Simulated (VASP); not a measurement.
# PbS (Fm-3m) in VASP: notebook

PbS is run at these levels: r2SCAN; tasks: single point, relaxation of cell and atoms.

Everything below comes from runs of VASP 6.6.1. Logs are shortened: lines on timing, memory, paths and dates and some standing lists are left out, and cuts for length are marked.

### 1 The cell of the first run

The structure is cubic, space group Fm-3m (No. 225). Conventional cell: a = 5.931 Å, b = 5.931 Å, c = 5.931 Å, α = 90.00°, β = 90.00°, γ = 90.00°. Within 3.9 Å of Pb (site symmetry m-3m) lie 6 S at 2.97 Å. Within 3.9 Å of S (site symmetry m-3m) lie 6 Pb at 2.97 Å.

### 2 Single point, r2SCAN

File POSCAR:

```
PbS
1.0
    0.0000000000      2.9657500000      2.9657500000
    2.9657500000      0.0000000000      2.9657500000
    2.9657500000      2.9657500000      0.0000000000
Pb S
1 1
Direct
    0.0000000000      0.0000000000      0.0000000000
    0.5000000000      0.5000000000      0.5000000000
```

File INCAR.step1:

```
SYSTEM = PbS
  PREC = Accurate
  ENCUT = 550
  ISMEAR = 0
  SIGMA = 0.1
  LREAL = .False.
  LASPH = .True.
  NELM = 120
  NBANDS = 17
  GGA = PE
  ALGO = Normal
  EDIFF = 1E-5
  LWAVE = .True.
  LCHARG = .False.
  GGA_COMPAT = .False.
```

File INCAR.step2:

```
SYSTEM = PbS
  PREC = Accurate
  ENCUT = 550
  EDIFF = 1E-6
  ISMEAR = 0
  SIGMA = 0.1
  LREAL = .False.
  LASPH = .True.
  NELM = 120
  ALGO = Normal
  ISIF = 2
  LWAVE = .False.
  LCHARG = .False.
  METAGGA = R2SCAN
  LMIXTAU = .True.
  NBANDS = 17
  ISTART = 1
  GGA_COMPAT = .False.
```

File KPOINTS:

```
Automatic mesh
0
Gamma
  6 6 6
  0 0 0
```

Potentials or basis: VASP PAW PBE potentials, release 64 (Pb_d, S).

Launch:

```console
cat potpaw_PBE.64/Pb_d/POTCAR potpaw_PBE.64/S/POTCAR > POTCAR
cp INCAR.step1 INCAR
mpirun -np 1 vasp_std > vasp.out
cp INCAR.step2 INCAR
mpirun -np 1 vasp_std > vasp.out
```

OUTCAR:

```text
SYSTEM = PbS
   PREC = Accurate
   ENCUT = 550
   EDIFF = 1E-6
   ISMEAR = 0
   LREAL = .False.
   LASPH = .True.
   NELM = 120
   ISIF = 2
   METAGGA = R2SCAN
   ISTART = 1

 ion  position               nearest neighbor table
   1  0.000  0.000  0.000-   2 2.97   2 2.97   2 2.97   2 2.97   2 2.97   2 2.97
   2  0.500  0.500  0.500-   1 2.97   1 2.97   1 2.97   1 2.97   1 2.97   1 2.97

  LATTYP: Found a face centered cubic cell.
 ALAT       =     5.9315000000

  Lattice vectors:

 A1 = (   0.0000000000,   2.9657500000,   2.9657500000)
 A2 = (   2.9657500000,   0.0000000000,   2.9657500000)
 A3 = (   2.9657500000,   2.9657500000,   0.0000000000)

Analysis of symmetry for initial positions (statically):
=====================================================================
 Subroutine PRICEL returns:
 Original cell was already a primitive cell.

 Routine SETGRP: Setting up the symmetry group for a
 face centered cubic supercell.

 Subroutine GETGRP returns: Found 48 space group operations
 (whereof 48 operations were pure point group operations)
 out of a pool of 48 trial point group operations.

The static configuration has the point symmetry O_h .

Analysis of symmetry for dynamics (positions and initial velocities):
=====================================================================
 Subroutine PRICEL returns:
 Original cell was already a primitive cell.

 Routine SETGRP: Setting up the symmetry group for a
 face centered cubic supercell.

 Subroutine GETGRP returns: Found 48 space group operations
 (whereof 48 operations were pure point group operations)
 out of a pool of 48 trial point group operations.

The dynamic configuration has the point symmetry O_h .

 Subroutine INISYM returns: Found 48 space group operations
 (whereof 48 operations are pure point group operations),
 and found     1 'primitive' translations

----------------------------------------------------------------------------------------

                                     Primitive cell

  volume of cell :      52.1715

  direct lattice vectors                    reciprocal lattice vectors
     0.000000000  2.965750000  2.965750000    -0.168591419  0.168591419  0.168591419
     2.965750000  0.000000000  2.965750000     0.168591419 -0.168591419  0.168591419
     2.965750000  2.965750000  0.000000000     0.168591419  0.168591419 -0.168591419

  length of vectors
     4.194203873  4.194203873  4.194203873     0.292008903  0.292008903  0.292008903

[... 69 lines left out ...]
   ENCUT  =  550.0 eV  40.42 Ry    6.36 a.u.   8.02  8.02  8.02*2*pi/ulx,y,z
   NELM   =    120;   NELMIN=  2; NELMDL=  0     # of ELM steps
   EDIFF  = 0.1E-05   stopping-criterion for ELM
   LREAL  =      F    real-space projection
   EDIFFG = 0.1E-04   stopping-criterion for IOM
   NSW    =      0    number of steps for IOM
   IBRION =     -1    ionic relax: 0-MD 1-quasi-New 2-CG
   NFREE  =      0    steps in history (QN), initial steepest desc. (CG)
   ISIF   =      2    stress and relaxation
   ISYM   =      2    0-nonsym 1-usesym 2-fastsym
   POTIM  = 0.5000    time-step for ionic-motion
   TEBEG  =    0.0;   TEEND  =   0.0 temperature during run
   PSTRESS=    0.0 pullay stress
   NELECT =      20.0000    total number of electrons
   NUPDOWN=      -1.0000    fix difference up-down
   EMIN   =  10.00;   EMAX   =-10.00  energy-range for DOS
   EFERMI =   0.00;   METHOD = LEGACY
   ISMEAR =     0;   SIGMA  =   0.10  broadening in eV -4-tet -1-fermi 0-gaus
   EFERMI_NEDOS =   21; number of points for ismear=-14 and -15
   IALGO  =     38    algorithm
   IMIX   =      4    mixing-type and parameters
     AMIX     =   0.40;   BMIX     =  1.00
     AMIX_MAG =   1.60;   BMIX_MAG =  1.00
  volume/ion in A,a.u.               =      26.09       176.04
  Fermi-wavevector in a.u.,A,eV,Ry     =   1.189251  2.247359 19.242973  1.414319
  Thomas-Fermi vector in A             =   2.325363
   LORBIT       =      0    0 simple, 1 ext, 2 COOP (PROOUT), +10 PAW based schemes
   METAGGA = R2SCAN    functional components
   LHFCALC =     F    Hartree Fock is set to
   AEXX    =    0.0000 exact exchange contribution
   IVDW    =     0    specifies the selected vdW correction
   LEPSILON=     F    determine dielectric tensor
   LRPA    =     F    only Hartree local field effects (RPA)
 non-spin polarized calculation
 Gauss-broadening in eV      SIGMA  =   0.10
  energy-cutoff  :      550.00
  volume of cell :       52.17
 maximum number of plane-waves:      1544
   NGX = 17   NGY = 17   NGZ = 17

 number of electron      19.9999998 magnetization

 Free energy of the ion-electron system (eV)
  ---------------------------------------------------
  ext. energy  EPLUGINS =         0.00000000
  ---------------------------------------------------
  free energy    TOTEN  =       -65.60835340 eV

  energy without entropy =      -65.60835327  energy(sigma->0) =      -65.60835334

 E-fermi :   6.0195     XC(G=0): -10.2558

 val. band max:        5.7085339289   @ k =   0.5000   0.0000   0.0000
 cond. band min:       6.3304652255   @ k =   0.5000   0.0000   0.0000
 fundamental gap:      0.6219312966
 Fermi energy:         6.0194982540

 k-point     1 :       0.0000    0.0000    0.0000
  band No.  band energies     occupation
      1     -11.7490      2.00000
      2     -11.7490      2.00000
      3     -11.7490      2.00000
      4     -11.7333      2.00000
      5     -11.7333      2.00000
      6      -8.5150      2.00000
[... 297 lines left out ...]
      4     -11.7107      2.00000
      5     -11.6882      2.00000
      6      -6.7733      2.00000
[... 9 lines left out ...]
     16      18.1732      0.00000
     17      18.4812      0.00000

------------------------ aborting loop because EDIFF is reached ----------------------------------------

  FORCE on cell =-STRESS in cart. coord.  units (eV):
  Direction    XX          YY          ZZ          XY          YZ          ZX
  --------------------------------------------------------------------------------------
  -------------------------------------------------------------------------------------
  Total        0.4202196      0.4202196      0.4202196     -0.0000000      0.0000000     -0.0000000
  in kB       12.9048590     12.9048590     12.9048590     -0.0000000      0.0000000     -0.0000000
  external PRESSURE =      12.9048590 kB  Pullay stress =       0.0000000 kB

 VOLUME and BASIS-vectors are now :
 -----------------------------------------------------------------------------
  energy-cutoff  :      550.00
  volume of cell :       52.17
      direct lattice vectors                 reciprocal lattice vectors
     0.000000000  2.965750000  2.965750000    -0.168591419  0.168591419  0.168591419
     2.965750000  0.000000000  2.965750000     0.168591419 -0.168591419  0.168591419
     2.965750000  2.965750000  0.000000000     0.168591419  0.168591419 -0.168591419

 POSITION                                       TOTAL-FORCE (eV/Angst)
 -----------------------------------------------------------------------------------
      0.00000      0.00000      0.00000        -0.000000      0.000000     -0.000000
      2.96575      2.96575      2.96575         0.000000     -0.000000      0.000000
 -----------------------------------------------------------------------------------
    total drift:                                0.000000     -0.000000     -0.000000

  FREE ENERGIE OF THE ION-ELECTRON SYSTEM (eV)
  ---------------------------------------------------
  free  energy   TOTEN  =       -65.6083534044 eV

  energy  without entropy=      -65.6083532725  energy(sigma->0) =      -65.60835334
```

OUTCAR.step1:

```text
SYSTEM = PbS
   PREC = Accurate
   ENCUT = 550
   ISMEAR = 0
   LREAL = .False.
   LASPH = .True.
[... 530 lines left out ...]
      0.00000      0.00000      0.00000         0.000000      0.000000      0.000000
      2.96575      2.96575      2.96575         0.000000     -0.000000     -0.000000
 -----------------------------------------------------------------------------------
    total drift:                                0.000000     -0.000000     -0.000000

  FREE ENERGIE OF THE ION-ELECTRON SYSTEM (eV)
  ---------------------------------------------------
  free  energy   TOTEN  =        -8.7575525531 eV

  energy  without entropy=       -8.7574781090  energy(sigma->0) =       -8.75751533
```

OSZICAR.step1:

```text
N       E                     dE             d eps       ncg     rms          rms(c)
DAV:   1     0.162762099028E+03    0.16276E+03   -0.10224E+04   544   0.131E+03
DAV:   2     0.307356559767E+01   -0.15969E+03   -0.15334E+03   593   0.327E+02
DAV:   3    -0.890838392733E+01   -0.11982E+02   -0.11876E+02   656   0.935E+01
DAV:   4    -0.922716505352E+01   -0.31878E+00   -0.31850E+00   732   0.165E+01
DAV:   5    -0.923870173798E+01   -0.11537E-01   -0.11535E-01   772   0.297E+00    0.464E+00
DAV:   6    -0.875308392281E+01    0.48562E+00   -0.13813E+00   825   0.796E+00    0.320E+00
DAV:   7    -0.875432626688E+01   -0.12423E-02   -0.15004E-01   677   0.192E+00    0.190E+00
DAV:   8    -0.875821220655E+01   -0.38859E-02   -0.19183E-02   634   0.147E+00    0.377E-01
DAV:   9    -0.875733796782E+01    0.87424E-03   -0.42637E-03   844   0.581E-01    0.847E-02
DAV:  10    -0.875754698775E+01   -0.20902E-03   -0.40244E-04   602   0.128E-01    0.618E-02
DAV:  11    -0.875755255308E+01   -0.55653E-05   -0.55662E-05   724   0.832E-02
   1 F= -.87575526E+01 E0= -.87575153E+01  d E =-.744441E-04
```

Run time: 61 s. Hardware: 1 thread of Intel Xeon (Emerald Rapids), shared host; peak memory 0.19 GiB.

What came out:

```yaml
Free_energy: -65.6084 eV
Pressure: 1.3 GPa
Band_gap_on_the_k_mesh: 0.62 eV
```

Caveat: the PAW data sets were made with another functional, which shifts forces and pressure a little; spin-orbit coupling is left out, which moves the levels of the heavy elements. A k mesh can miss the band edges.

### 3 Single point, r2SCAN (27.45 Å³/atom)

This run uses another cell than the first one, of 27.45 Å³/atom.

File POSCAR:

```
PbS
1.0
    0.0000000000      3.0167260787      3.0167260787
    3.0167260787      0.0000000000      3.0167260787
    3.0167260787      3.0167260787      0.0000000000
Pb S
1 1
Direct
    0.0000000000      0.0000000000      0.0000000000
    0.5000000000      0.5000000000      0.5000000000
```

File INCAR.step1:

```
ALGO = Normal ; EDIFF = 1E-5
ENCUT = 550 ; GGA = PE
GGA_COMPAT = F ; ISMEAR = 0
LASPH = T ; LCHARG = F
LREAL = F ; LWAVE = T
NBANDS = 17 ; NELM = 120
PREC = Accurate ; SIGMA = 0.02
```

File INCAR.step2:

```
ALGO = Normal ; EDIFF = 1E-6
ENCUT = 550 ; GGA_COMPAT = F
ISIF = 2 ; ISMEAR = 0
ISTART = 1 ; LASPH = T
LCHARG = F ; LMIXTAU = T
LREAL = F ; LWAVE = F
METAGGA = R2SCAN ; NBANDS = 17
NELM = 120 ; PREC = Accurate
SIGMA = 0.02
```

File KPOINTS:

```
k-points
0
Gamma
  8 8 8
```

Potentials or basis: VASP PAW PBE potentials, release 64 (Pb_d, S).

Launch:

```console
cat potpaw_PBE.64/Pb_d/POTCAR potpaw_PBE.64/S/POTCAR > POTCAR
cp INCAR.step1 INCAR
mpirun -np 1 vasp_std > vasp.out
cp INCAR.step2 INCAR
mpirun -np 1 vasp_std > vasp.out
```

Run time: 2.3 min. Hardware: 1 thread of Intel Xeon 8481C, shared host; peak memory 0.23 GiB.

Results (log left out):

| Property | Result |
| --- | --- |
| Free energy | -65.6045 eV |
| Pressure | -1.6 GPa |
| Band gap on the k mesh | 0.80 eV |

Levels at points of the mesh, in eV from the valence-band top:
```
           k point  band 6  band 7  band 8  band 9  band 10  band 11  band 12  band 13  band 14  band 15
(0.00, 0.00, 0.00)  -13.70   -6.15   -2.02   -2.02    -2.02     5.45     5.45     5.45     7.32     7.32
(0.50, 0.00, 0.00)  -12.57   -8.76   -1.65   -1.65     0.00     0.80     2.35     2.35     9.14    10.76
(0.50, 0.50, 0.00)  -12.19   -7.24   -4.89   -3.22    -3.22     4.42     5.87     5.94     5.94    11.72
```

Caveat: the PAW data sets were made with another functional, which shifts forces and pressure a little; spin-orbit coupling is left out, which moves the levels of the heavy elements. A k mesh can miss the band edges.

### 4 Relaxation of cell and atoms, r2SCAN

File POSCAR:

```
PbS
1.0
    0.0000000000      2.9657500000      2.9657500000
    2.9657500000      0.0000000000      2.9657500000
    2.9657500000      2.9657500000      0.0000000000
Pb S
1 1
Direct
    0.0000000000      0.0000000000      0.0000000000
    0.5000000000      0.5000000000      0.5000000000
```

File INCAR.step1:

```
SYSTEM = PbS
PREC = Accurate
ENCUT = 550
ISMEAR = 0
SIGMA = 0.02
LREAL = .FALSE.
LASPH = .TRUE.
NELM = 120
GGA = PE
ALGO = Normal
EDIFF = 1E-5
LWAVE = .TRUE.
LCHARG = .FALSE.
GGA_COMPAT = .FALSE.
IBRION = 2
ISIF = 3
EDIFFG = -0.005
NELMIN = 4
NSW = 100
```

File INCAR.step2:

```
SYSTEM = PbS
PREC = Accurate
ENCUT = 550
EDIFF = 1E-7
ISMEAR = 0
SIGMA = 0.02
LREAL = .FALSE.
LASPH = .TRUE.
NELM = 120
ALGO = Normal
ISIF = 3
LWAVE = .FALSE.
LCHARG = .FALSE.
METAGGA = R2SCAN
LMIXTAU = .TRUE.
IBRION = 2
NSW = 100
EDIFFG = -0.002
ISTART = 1
GGA_COMPAT = .FALSE.
NELMIN = 4
```

File KPOINTS:

```
regular mesh
0
G
  8 8 8
  0 0 0
```

Launch:

```console
cat potpaw_PBE.64/Pb_d/POTCAR potpaw_PBE.64/S/POTCAR > POTCAR
cp INCAR.step1 INCAR
mpirun -np 1 vasp_std > vasp.out
cp INCAR.step2 INCAR
mpirun -np 1 vasp_std > vasp.out
```

It took 3 min on 1 thread of Intel Xeon 8481C, shared host; peak memory 0.22 GiB.

It converged, with:

- Free energy: -65.6118 eV
- Relaxed volume: 26.65 Å³/atom
- Relaxed cell: a = 4.224 Å, b = 4.224 Å, c = 4.224 Å, α = 60.00°, β = 60.00°, γ = 60.00°
- Space group after relaxing (to 0.1 Å): Fm-3m (No. 225)
- Energy gained by relaxing: 2.3 meV/atom
- Ionic steps: 3
- Pressure after relaxing: 0.0 GPa
- Band gap on the k mesh: 0.70 eV

The path:
| step | energy change (eV) | largest force (eV/Å) | pressure (GPa) | volume (Å³) |
| --- | --- | --- | --- | --- |
| 1 | 0.0000 | 0.0000 | 1.31 | 52.17 |
| 2 | -0.0037 | 0.0000 | -0.52 | 53.79 |
| 3 | -0.0045 | 0.0000 | 0.00 | 53.30 |

Final structure:
```
Pb S
1.0
     0.00000    2.98696    2.98696
     2.98696    0.00000    2.98696
     2.98696    2.98696    0.00000
Pb S
1 1
Direct
  0.00000 0.00000 0.00000
  0.50000 0.50000 0.50000
```

Levels at points of the mesh, in eV from the valence-band top:
```csv
k point,band 6,band 7,band 8,band 9,band 10,band 11,band 12,band 13,band 14
"(0.00, 0.00, 0.00)",-14.00,-6.13,-2.20,-2.20,-2.20,5.51,5.51,5.51,7.21
"(0.50, 0.00, 0.00)",-12.80,-8.96,-1.82,-1.82,0.00,0.70,2.25,2.25,9.16
"(0.50, 0.50, 0.00)",-12.37,-7.31,-5.18,-3.45,-3.45,4.26,5.95,6.03,6.03
```

Caveat: the PAW data sets were made with another functional, which shifts forces and pressure a little; spin-orbit coupling is left out, which moves the levels of the heavy elements.

### 5 Single point, r2SCAN (24.26 Å³/atom)

This run uses another cell than the first one, of 24.26 Å³/atom.

File POSCAR:

```
PbS
1.0
    0.0000000000      2.8947024822      2.8947024822
    2.8947024822      0.0000000000      2.8947024822
    2.8947024822      2.8947024822      0.0000000000
Pb S
1 1
Direct
    0.0000000000      0.0000000000      0.0000000000
    0.5000000000      0.5000000000      0.5000000000
```

File INCAR.step1:

```
SYSTEM = PbS
  ALGO = Normal
  EDIFF = 1E-5
  ENCUT = 550
  GGA = PE
  GGA_COMPAT = .False.
  ISMEAR = 0
  LASPH = .True.
  LCHARG = .False.
  LREAL = .False.
  LWAVE = .True.
  NBANDS = 17
  NELM = 120
  PREC = Accurate
  SIGMA = 0.02
```

File INCAR.step2:

```
SYSTEM = PbS
  ALGO = Normal
  EDIFF = 1E-6
  ENCUT = 550
  GGA_COMPAT = .False.
  ISIF = 2
  ISMEAR = 0
  ISTART = 1
  LASPH = .True.
  LCHARG = .False.
  LMIXTAU = .True.
  LREAL = .False.
  LWAVE = .False.
  METAGGA = R2SCAN
  NBANDS = 17
  NELM = 120
  PREC = Accurate
  SIGMA = 0.02
```

File KPOINTS:

```
k-points
0
Gamma
  8 8 8
  0 0 0
```

Launch:

```console
cat potpaw_PBE.64/Pb_d/POTCAR potpaw_PBE.64/S/POTCAR > POTCAR
cp INCAR.step1 INCAR
mpirun -np 1 vasp_std > vasp.out
cp INCAR.step2 INCAR
mpirun -np 1 vasp_std > vasp.out
```

It took 50 s on 1 thread of Intel Xeon (Emerald Rapids), shared host; peak memory 0.2 GiB.

It converged, with:

* Free energy: -65.5184 eV
* Pressure: 6.7 GPa
* Band gap on the k mesh: 0.31 eV

Levels at points of the mesh, in eV from the valence-band top:
```csv
k point,band 6,band 7,band 8,band 9,band 10,band 11,band 12,band 13,band 14,band 15
"(0.00, 0.00, 0.00)",-15.06,-6.07,-2.86,-2.86,-2.86,5.66,5.66,5.66,6.81,6.81
"(0.50, 0.00, 0.00)",-13.62,-9.73,-2.38,-2.38,0.00,0.31,1.87,1.87,9.16,10.35
"(0.50, 0.50, 0.00)",-12.99,-7.61,-6.19,-4.26,-4.26,3.69,6.16,6.27,6.27,11.62
```

Caveat: the cell stands under pressure; the PAW data sets were made with another functional, which shifts forces and pressure a little; spin-orbit coupling is left out, which moves the levels of the heavy elements. A k mesh can miss the band edges.

### 6 Summary

```tsv
task	cell	k mesh	smearing	gap on the mesh (eV)	pressure (GPa)
single point	a = 4.194 Å, angles 60.0°, 2 atoms	6 × 6 × 6	gaussian 0.1 eV	0.62	1.3
single point	a = 4.266 Å, angles 60.0°, 2 atoms	8 × 8 × 8	gaussian 0.02 eV	0.80	-1.6
relaxation of cell and atoms	relaxed from a = 4.194 Å, angles 60.0°, 2 atoms	8 × 8 × 8	gaussian 0.02 eV	0.70	0.0
single point	a = 4.094 Å, angles 60.0°, 2 atoms	8 × 8 × 8	gaussian 0.02 eV	0.31	6.7
```

Alike in all rows: level r2SCAN; potentials or basis VASP PAW PBE potentials, release 64 (Pb_d, S); no spin polarisation; cutoff (eV) 550.

Caveats: the PAW data sets were made with another functional, which shifts forces and pressure a little; spin-orbit coupling is left out, which moves the levels of the heavy elements; the cell stands under pressure (at least some runs).

Absolute energies hang on the potentials; compare differences alone.
